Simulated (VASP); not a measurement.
Input of a VASP 6.6.1 run:

Contents of INCAR:

```
PREC = Accurate
ENCUT = 520
EDIFF = 1E-7
ISMEAR = -1
SIGMA = 0.05
LREAL = F
LASPH = T
NELM = 150
ALGO = Normal
ISIF = 2
LWAVE = F
LCHARG = F
ISPIN = 2
MAGMOM = 2 2
LORBIT = 11
LMAXMIX = 4
GGA = PE
NBANDS = 20
```

The input KPOINTS:

```
Automatic mesh
0
Gamma
  12 12 12
```

File POSCAR:

```
Co
1.0
    0.0000000000      2.5561089918      2.5561089918
    2.5561089918      0.0000000000      2.5561089918
    2.5561089918      2.5561089918      0.0000000000
Co
2
Direct
    0.0000000000      0.0000000000      0.0000000000
    0.2500000000      0.2500000000      0.2500000000
```

Potentials or basis: VASP PAW PBE potentials, release 64 (Co).

Launch:

```console
$ cat potpaw_PBE.64/Co/POTCAR > POTCAR
$ mpirun -np 1 vasp_std > vasp.out
```

(1) Predict the site moments.

(2) What does it give for the net moment?

## Answers

(1) Co +1.73 μB.

(2) 3.46 μB per cell.

The PBE single point behind this (2 atoms in its input) took 45 s of wall time on one MPI rank of Intel Xeon 6975P-C (Granite Rapids). The host was shared, so the time is rough.
